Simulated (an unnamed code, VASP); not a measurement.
## Two plane-wave programs on GaP

```xyz
4
Lattice="3.8811 0.0000 0.0000 -1.9405 3.3611 0.0000 0.0000 0.0000 18.2908" Properties=species:S:1:pos:R:3 pbc="T T T"
Ga    0.0000    2.2408    4.8954
Ga    1.9405    1.1204    9.4508
P     1.9405    1.1204    4.5000
P     0.0000    2.2408    9.0554
```

Alike in both runs: task single point; functional PBE; dispersion D3(BJ); k mesh 9 × 9 × 1; occupations gaussian, width 0.05 eV; no spin polarisation.

|  | VASP | unnamed code |
| --- | --- | --- |
| version | VASP 6.6.1 | unnamed code |
| potentials or method | VASP PAW PBE potentials, release 64 (Ga_d, P), cutoff 400 eV | scalar-relativistic, plane waves, PAW |
| valence electrons in the cell | 36 | 36 |

|  | VASP | unnamed code | unnamed code less VASP |
| --- | --- | --- | --- |
| gap on the k mesh at the Fermi level (eV) | 0.88 | 0.86 | -0.016 |
| least direct gap on the mesh (eV) | 1.27 | 1.27 | -0.006 |
| rms of the force components (eV/Å) | 0.041 | 0.040 | -0.0006 |

Cost of the runs:

|  | VASP | unnamed code |
| --- | --- | --- |
| wall time | not given | 6.8 s |
| run on | 1 core | 1 thread |
| processor | Intel Xeon 6975P-C (Granite Rapids) | Arm Neoverse V2 |
| launch command | `mpirun -np 1 vasp_std > vasp.out` | `dft run input.yaml --threads 1 --pin off --max-ram 3072MiB --backend cpu --events-out ev --progress --plain --runs-dir out` |

Each time is that of a single run on a host shared with other jobs, which can slow it. A run may also have computed things that aren't shown. The unnamed code was a development build. These times show the scale of the cost.
